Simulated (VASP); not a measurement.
Write the native input for VASP 6.6.1 that does the following.

```
Task                   : single point
Functional             : LDA
Potentials or basis    : VASP PAW LDA potentials, release 64 (Ca_sv, C)
Cutoff                 : 520 eV
k mesh                 : 10 × 10 × 10
Occupations            : gaussian, width 0.05 eV
Spin                   : no spin polarisation
Dipole correction      : no
Further INCAR settings : ALGO = Normal; EDIFF = 1e-06; NBANDS = 16
```

The structure of CaC2 lies in POSCAR:

```
CaC2
1.0
   -1.9342985994      1.9342985994      3.2021112425
    1.9342985994     -1.9342985994      3.2021112425
    1.9342985994      1.9342985994     -3.2021112425
Ca C
1 2
Direct
    0.0000000000      0.0000000000      0.0000000000
    0.6172795923      0.5978927200      0.0193868723
    0.4214941523      0.4021072800      0.0193868723
```

This cell differs from its parent crystal: all C atoms moved +0.075 Å, as atom 2 along Cartesian [0 1 0].

The input as run:

INCAR

```
SYSTEM = CaC2
  PREC = Accurate
  ENCUT = 520
  EDIFF = 1E-6
  ISMEAR = 0
  SIGMA = 0.05
  LREAL = .FALSE.
  LASPH = .TRUE.
  NELM = 100
  ALGO = Normal
  ISIF = 2
  LWAVE = .FALSE.
  LCHARG = .FALSE.
  NBANDS = 16
```

KPOINTS

```
Automatic mesh
0
G
  10 10 10
  0 0 0
```

Potentials or basis: VASP PAW LDA potentials, release 64 (Ca_sv, C).

The run is started by

```console
$ cat potpaw_LDA.64/Ca_sv/POTCAR potpaw_LDA.64/C/POTCAR > POTCAR
$ mpirun -np 1 vasp_std > vasp.out
```

It gave:

- Pressure: -4.0 GPa
- Largest force: 0.204 eV/Å
- Band gap on the k mesh: 1.17 eV (least direct gap 2.23 eV)

Caveat: the cell differs from its parent crystal (all C atoms moved +0.075 Å, as atom 2 along Cartesian [0 1 0]); the cell stands under tension.

Run time: 75 s on 1 thread of Intel(R) Xeon(R) Platinum 8259CL CPU @ 2.50GHz (Skylake/Cascade Lake), with other jobs on the host, peak memory 0.25 GiB.
